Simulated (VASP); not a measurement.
Set up this calculation in VASP 6.6.1, as the native input.

| Item | Value |
| --- | --- |
| Task | relaxation of cell and atoms |
| Functional | PBE |
| Potentials or basis | VASP PAW PBE potentials, release 64 (Hg, O) |
| Cutoff | 600 eV |
| k mesh | 4 × 4 × 6 |
| Occupations | gaussian, width 0.1 eV |
| Spin | no spin polarisation |
| Dipole correction | no |
| Further INCAR settings | ALGO = Normal; EDIFF = 1e-07; IBRION = 2; EDIFFG = -0.04; NSW = 90; ISIF = 3 |

The structure of Hg2O lies in POSCAR:

```
Hg2O
1.0
    4.8384685637      0.0000000000      0.0000000000
    0.0000000000      5.9053135424      0.0000000000
    0.0000000000      0.0000000000      3.6864937101
Hg O
4 2
Direct
    0.2004000000      0.3787000000      0.0000000000
    0.7996000000      0.6213000000      0.0000000000
    0.7004000000      0.1213000000      0.5000000000
    0.2996000000      0.8787000000      0.5000000000
    0.0000000000      0.0000000000      0.0000000000
    0.5000000000      0.5000000000      0.5000000000
```

These files were run (other wordings do the same):

INCAR

```
SYSTEM = Hg2O
PREC = Accurate ; ENCUT = 600
EDIFF = 1E-7 ; ISMEAR = 0
SIGMA = 0.1 ; LREAL = .FALSE.
LASPH = .TRUE. ; NELM = 60
ALGO = Normal ; ISIF = 3
LWAVE = .FALSE. ; LCHARG = .FALSE.
GGA = PE ; IBRION = 2
NSW = 90 ; EDIFFG = -0.04
```

KPOINTS

```
Automatic mesh
0
G
  4 4 6
  0 0 0
```

Potentials or basis: VASP PAW PBE potentials, release 64 (Hg, O).

Run with:

```bash
$ cat potpaw_PBE.64/Hg/POTCAR potpaw_PBE.64/O/POTCAR > POTCAR
$ mpirun -np 1 vasp_std > vasp.out
```

It gave:

```json
{
 "Relaxed volume": "19.46 Å³/atom",
 "Relaxed cell": "a = 5.424 Å, b = 5.994 Å, c = 3.592 Å, α = 90.00°, β = 90.00°, γ = 90.00°",
 "Space group after relaxing (to 0.1 Å)": "Pnnm (No. 58)",
 "Energy gained by relaxing": "206.6 meV/atom",
 "Ionic steps": "12",
 "Pressure after relaxing": "0.0 GPa",
 "Largest force after relaxing": "0.039 eV/Å",
 "Band gap on the k mesh": "0.11 eV (least direct gap 0.69 eV)"
}
```

Caveat: spin-orbit coupling is left out, which moves the levels of the heavy elements.

It took 23 min on 1 thread of Intel Xeon 8259CL (shared host), peak memory 0.33 GiB.
